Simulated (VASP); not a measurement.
# K (Cmcm) in VASP: relaxation of cell and atoms with PBEsol

Aim: the relaxation of cell and atoms of K with PBEsol.

Everything below comes from runs of VASP 6.6.1. Logs are shortened: lines on timing, memory, paths and dates and some standing lists are left out, and cuts for length are marked.

## Step 1: The cell of the first run

It takes space group Cmcm (No. 63, orthorhombic). The conventional cell has a = 4.876 Å, b = 8.095 Å, c = 7.812 Å, α = 90.00°, β = 90.00°, γ = 90.00°.

## Step 2: Relaxation of cell and atoms, PBEsol

File INCAR:

```
SYSTEM = K
  PREC = Accurate
  ENCUT = 600
  EDIFF = 1E-6
  ISMEAR = 0
  SIGMA = 0.1
  LREAL = .FALSE.
  LASPH = .TRUE.
  NELM = 100
  ALGO = Normal
  ISIF = 3
  LWAVE = .FALSE.
  LCHARG = .FALSE.
  GGA = PS
  IBRION = 2
  NSW = 100
  EDIFFG = -0.005
```

File KPOINTS:

```
regular mesh
0
G
  10 10 6
  0 0 0
```

File POSCAR:

```
K
1.0
    2.4379623500     -4.0476104500      0.0000000000
    2.4379623500      4.0476104500      0.0000000000
    0.0000000000      0.0000000000      7.8117980100
K
2
Direct
    0.8206130200      0.1793869800      0.2500000000
    0.1793869800      0.8206130200      0.7500000000
```

Potentials or basis: VASP PAW PBE potentials, release 64 (K_sv).

Command:

```console
$ cat potpaw_PBE.64/K_sv/POTCAR > POTCAR
$ mpirun -np 1 vasp_std > vasp.out
```

OUTCAR:

```text
SYSTEM = K
   PREC = Accurate
   ENCUT = 600
   EDIFF = 1E-6
   ISMEAR = 0
   LREAL = .FALSE.
   LASPH = .TRUE.
   NELM = 100
   ISIF = 3
   GGA = PS
   IBRION = 2
   NSW = 100
   EDIFFG = -0.005

 ion  position               nearest neighbor table
   1  0.821  0.179  0.250-
   2  0.179  0.821  0.750-

  LATTYP: Found a base centered orthorhombic cell.
 ALAT       =     4.8759247000
 B/A-ratio  =     1.6602432150
 C/A-ratio  =     1.6021162119

  Lattice vectors:

 A1 = (   2.4379623500,  -4.0476104500,   0.0000000000)
 A2 = (   2.4379623500,   4.0476104500,   0.0000000000)
 A3 = (   0.0000000000,   0.0000000000,   7.8117980100)

Analysis of symmetry for initial positions (statically):
=====================================================================
 Subroutine PRICEL returns:
 Original cell was already a primitive cell.

 Routine SETGRP: Setting up the symmetry group for a
 base centered orthorhombic supercell.

 Subroutine GETGRP returns: Found  8 space group operations
 (whereof  4 operations were pure point group operations)
 out of a pool of  8 trial point group operations.

The static configuration has the point symmetry C_2h.
 The point group associated with its full space group is D_2h.

Analysis of symmetry for dynamics (positions and initial velocities):
=====================================================================
 Subroutine PRICEL returns:
 Original cell was already a primitive cell.

 Routine SETGRP: Setting up the symmetry group for a
 base centered orthorhombic supercell.

 Subroutine GETGRP returns: Found  8 space group operations
 (whereof  4 operations were pure point group operations)
 out of a pool of  8 trial point group operations.

The dynamic configuration has the point symmetry C_2h.
 The point group associated with its full space group is D_2h.

 Subroutine INISYM returns: Found  8 space group operations
 (whereof  4 operations are pure point group operations),
 and found     1 'primitive' translations

----------------------------------------------------------------------------------------

                                     Primitive cell

  volume of cell :     154.1724

  direct lattice vectors                    reciprocal lattice vectors
     2.437962350 -4.047610450  0.000000000     0.205089303 -0.123529674  0.000000000
     2.437962350  4.047610450  0.000000000     0.205089303  0.123529674  0.000000000
     0.000000000  0.000000000  7.811798010     0.000000000  0.000000000  0.128011502

  length of vectors
     4.725125477  4.725125477  7.811798010     0.239418468  0.239418468  0.128011502

  position of ions in fractional coordinates (direct lattice)
     0.820613020  0.179386980  0.250000000
     0.179386980  0.820613020  0.750000000

  ion indices of the primitive-cell ions
   primitive index   ion index
                 1           1
                 2           2

----------------------------------------------------------------------------------------

 KPOINTS: regular mesh

Automatic generation of k-mesh.
 Grid dimensions read from file:
 generate k-points for:   10   10    6

 Generating k-lattice:

  Cartesian coordinates                     Fractional coordinates (reciprocal lattice)
     0.020508930 -0.012352967  0.000000000     0.100000000 -0.000000000  0.000000000
     0.020508930  0.012352967  0.000000000    -0.000000000  0.100000000  0.000000000
     0.000000000  0.000000000  0.021335250     0.000000000  0.000000000  0.166666667

  Length of vectors
     0.023941847  0.023941847  0.021335250

  Shift w.r.t. Gamma in fractional coordinates (k-lattice)
     0.000000000  0.000000000  0.000000000

 Subroutine IBZKPT returns following result:
 ===========================================

 Found    124 irreducible k-points:

 Following reciprocal coordinates:
            Coordinates               Weight
  0.000000  0.000000  0.000000      1.000000
  0.100000 -0.000000  0.000000      4.000000
  0.200000 -0.000000  0.000000      4.000000
  0.300000 -0.000000  0.000000      4.000000
  0.400000 -0.000000  0.000000      4.000000
  0.500000 -0.000000  0.000000      2.000000
[... 16 lines left out ...]
  0.300000  0.300000  0.000000      2.000000
  0.400000  0.300000  0.000000      4.000000
 [... further k-points ...]
   k-points           NKPTS =    124   k-points in BZ     NKDIM =    124   number of bands    NBANDS=     13
   number of dos      NEDOS =    301   number of ions     NIONS =      2
   total plane-waves  NPLWV = 102400
   dimension x,y,z NGX =    40 NGY =   40 NGZ =   64
   dimension x,y,z NGXF=    80 NGYF=   80 NGZF=  128
   ions per type =               2
   NGX,Y,Z   is equivalent  to a cutoff of  14.07, 14.07, 13.62 a.u.
   NGXF,Y,Z  is equivalent  to a cutoff of  28.15, 28.15, 27.24 a.u.
 SYSTEM =  K
   PREC   = accura    normal or accurate (medium, high low for compatibility)
   ISTART =      0    job   : 0-new  1-cont  2-samecut
   ICHARG =      2    charge: 1-file 2-atom 10-const
   ISPIN  =      1    spin polarized calculation?
   LNONCOLLINEAR =      F non collinear calculations
   LSORBIT =      F    spin-orbit coupling
   LASPH  =      T    aspherical Exc in radial PAW
   ENCUT  =  600.0 eV  44.10 Ry    6.64 a.u.   9.44  9.44 15.60*2*pi/ulx,y,z
   NELM   =    100;   NELMIN=  2; NELMDL= -5     # of ELM steps
   EDIFF  = 0.1E-05   stopping-criterion for ELM
   LREAL  =      F    real-space projection
   EDIFFG = -.5E-02   stopping-criterion for IOM
   NSW    =    100    number of steps for IOM
   IBRION =      2    ionic relax: 0-MD 1-quasi-New 2-CG
   NFREE  =      1    steps in history (QN), initial steepest desc. (CG)
   ISIF   =      3    stress and relaxation
   ISYM   =      2    0-nonsym 1-usesym 2-fastsym
   POTIM  = 0.5000    time-step for ionic-motion
   TEBEG  =    0.0;   TEEND  =   0.0 temperature during run
   PSTRESS=    0.0 pullay stress
   NELECT =      18.0000    total number of electrons
   NUPDOWN=      -1.0000    fix difference up-down
   EMIN   =  10.00;   EMAX   =-10.00  energy-range for DOS
   EFERMI =   0.00;   METHOD = LEGACY
   ISMEAR =     0;   SIGMA  =   0.10  broadening in eV -4-tet -1-fermi 0-gaus
   EFERMI_NEDOS =   21; number of points for ismear=-14 and -15
   IALGO  =     38    algorithm
   IMIX   =      4    mixing-type and parameters
     AMIX     =   0.40;   BMIX     =  1.00
     AMIX_MAG =   1.60;   BMIX_MAG =  1.00
  volume/ion in A,a.u.               =      77.09       520.20
  Fermi-wavevector in a.u.,A,eV,Ry     =   0.800135  1.512036  8.710674  0.640216
  Thomas-Fermi vector in A             =   1.907373
   LORBIT       =      0    0 simple, 1 ext, 2 COOP (PROOUT), +10 PAW based schemes
   GGA     = PS    functional components
   LHFCALC =     F    Hartree Fock is set to
   AEXX    =    0.0000 exact exchange contribution
   IVDW    =     0    specifies the selected vdW correction
   LEPSILON=     F    determine dielectric tensor
   LRPA    =     F    only Hartree local field effects (RPA)
 conjugate gradient relaxation of ions
 non-spin polarized calculation
 Gauss-broadening in eV      SIGMA  =   0.10
  energy-cutoff  :      600.00
  volume of cell :      154.17
 maximum number of plane-waves:      5179
 NGX is ok and might be reduce to    40

--------------------------------------- Ionic step        1  -------------------------------------------

 number of electron      18.0000001 magnetization

 Free energy of the ion-electron system (eV)
  ---------------------------------------------------
  ext. energy  EPLUGINS =         0.00000000
  ---------------------------------------------------
  free energy    TOTEN  =        -2.26194856 eV

  energy without entropy =       -2.25433029  energy(sigma->0) =       -2.25813943

------------------------ aborting loop because EDIFF is reached ----------------------------------------

  FORCE on cell =-STRESS in cart. coord.  units (eV):
  Direction    XX          YY          ZZ          XY          YZ          ZX
  --------------------------------------------------------------------------------------
  -------------------------------------------------------------------------------------
  Total       -0.2560291     -0.2084678     -0.2779708      0.0000000      0.0000000      0.0000000
  in kB       -2.6606832     -2.1664211     -2.8887046      0.0000000      0.0000000      0.0000000
  external PRESSURE =      -2.5719363 kB  Pullay stress =       0.0000000 kB
[... 89 lines left out ...]
  FREE ENERGIE OF THE ION-ELECTRON SYSTEM (eV)
  ---------------------------------------------------
  free  energy   TOTEN  =        -2.2721488904 eV

  energy  without entropy=       -2.2648436842  energy(sigma->0) =       -2.26849629

[... ionic steps 4 to 22 ...]

--------------------------------------- Ionic step       23  -------------------------------------------

 number of electron      18.0000000 magnetization

------------------------ aborting loop because EDIFF is reached ----------------------------------------

  FORCE on cell =-STRESS in cart. coord.  units (eV):
  Direction    XX          YY          ZZ          XY          YZ          ZX
  --------------------------------------------------------------------------------------
  -------------------------------------------------------------------------------------
  Total        0.0203675      0.0017194     -0.0083806      0.0000000      0.0000000      0.0000000
  in kB        0.2296780      0.0193894     -0.0945050      0.0000000      0.0000000      0.0000000
  external PRESSURE =       0.0515208 kB  Pullay stress =       0.0000000 kB
[... 57 lines left out ...]
  energy  without entropy=       -2.2659496981  energy(sigma->0) =       -2.26945560

--------------------------------------- Ionic step       25  -------------------------------------------

 number of electron      18.0000000 magnetization

 Free energy of the ion-electron system (eV)
  ---------------------------------------------------
  ext. energy  EPLUGINS =         0.00000000
  ---------------------------------------------------
  free energy    TOTEN  =        -2.27297436 eV

  energy without entropy =       -2.26600043  energy(sigma->0) =       -2.26948740

 E-fermi :  -0.1149     XC(G=0):  -5.7757

 val. band max:       -0.1562753349   @ k =   0.3000   0.2000   0.3333
 cond. band min:      -0.1019505231   @ k =  -0.2000   0.1000   0.1667
 fundamental gap:      0.0543248118
 Fermi energy:        -0.1149013536

 k-point     1 :       0.0000    0.0000    0.0000
  band No.  band energies     occupation
      1     -32.0661      2.00000
      2     -32.0614      2.00000
      3     -15.6523      2.00000
      4     -15.5864      2.00000
      5     -15.5858      2.00000
      6     -15.5752      2.00000
      7     -15.5750      2.00000
      8     -15.5747      2.00000
      9      -2.3039      2.00000
     10       0.2469      0.00000
     11       0.4920      0.00000
     12       3.9839      0.00000
     13       4.0104      0.00000
[... 353 lines left out ...]
 k-point    24 :       0.4000    0.3000    0.0000
  band No.  band energies     occupation
      1     -32.0609      2.00000
      2     -32.0603      2.00000
      3     -15.6317      2.00000
      4     -15.6225      2.00000
      5     -15.6164      2.00000
      6     -15.6098      2.00000
      7     -15.6050      2.00000
      8     -15.6003      2.00000
      9       0.2400      0.00000
     10       0.9329      0.00000
     11       1.0245      0.00000
     12       1.8311      0.00000
     13       2.5904      0.00000

 [... further k-points ...]

------------------------ aborting loop because EDIFF is reached ----------------------------------------

  FORCE on cell =-STRESS in cart. coord.  units (eV):
  Direction    XX          YY          ZZ          XY          YZ          ZX
  --------------------------------------------------------------------------------------
  -------------------------------------------------------------------------------------
  Total        0.0027529     -0.0051988     -0.0062967      0.0000000      0.0000000      0.0000000
  in kB        0.0309521     -0.0584528     -0.0707970      0.0000000      0.0000000      0.0000000
  external PRESSURE =      -0.0327659 kB  Pullay stress =       0.0000000 kB
[... 17 lines left out ...]
  FREE ENERGIE OF THE ION-ELECTRON SYSTEM (eV)
  ---------------------------------------------------
  free  energy   TOTEN  =        -2.2729743613 eV

  energy  without entropy=       -2.2660004293  energy(sigma->0) =       -2.26948740

 reached required accuracy - stopping structural energy minimisation
```

It took 46 min on 1 thread of Intel Xeon Platinum 8259CL at 2.50GHz (Skylake/Cascade Lake), shared host; peak memory 0.51 GiB.

Results:

* Free energy: -2.2730 eV
* Relaxed volume: 71.25 Å³/atom
* Relaxed cell: a = 4.670 Å, b = 4.670 Å, c = 7.554 Å, α = 90.00°, β = 90.00°, γ = 120.14°
* Space group after relaxing (to 0.1 Å): P6_3/mmc (No. 194)
* Energy gained by relaxing: 5.5 meV/atom
* Ionic steps: 25
* Pressure after relaxing: 0.0 GPa
* Band gap on the k mesh: zero (bands 9 and 10 overlap by 2.36 eV)

Step by step:
```tsv
step	energy change (eV)	largest force (eV/Å)	pressure (GPa)	volume (Å³)
1	0.0000	0.0019	-0.26	154.17
2	-0.0040	0.0022	-0.21	151.43
3	-0.0102	0.0028	-0.03	143.39
4	-0.0103	0.0029	0.00	142.19
5	-0.0103	0.0032	0.00	142.21
6	-0.0104	0.0040	0.00	142.25
7	-0.0104	0.0062	0.00	142.32
8	-0.0104	0.0054	0.00	142.28
9	-0.0104	0.0050	0.00	142.27
10	-0.0104	0.0054	0.01	142.34
11	-0.0105	0.0054	0.00	142.53
12	-0.0105	0.0053	-0.01	142.91
13	-0.0105	0.0064	-0.02	142.89
14	-0.0105	0.0052	-0.02	142.85
15	-0.0105	0.0052	-0.02	142.76
16	-0.0106	0.0053	-0.01	142.59
17	-0.0107	0.0051	0.01	142.25
18	-0.0107	0.0048	0.02	141.56
19	-0.0108	0.0044	0.02	141.57
20	-0.0108	0.0036	0.02	141.61
21	-0.0109	0.0028	0.02	141.67
22	-0.0109	0.0011	0.01	141.79
23	-0.0110	0.0003	0.01	142.08
24	-0.0110	0.0002	-0.01	142.63
25	-0.0110	0.0002	0.00	142.50
```

Final structure:
```xyz
2
Lattice="2.3304 -4.0475 0.0000 2.3304 4.0475 0.0000 0.0000 0.0000 7.5537" Properties=species:S:1:pos:R:3 pbc="T T T"
K     2.3304   -2.7039    1.8884
K     2.3304    2.7039    5.6653
```

Caveat: the PAW data sets were made with another functional, which shifts forces and pressure a little.

The gap in the log of VASP goes by the Fermi energy; the results here count the filled bands.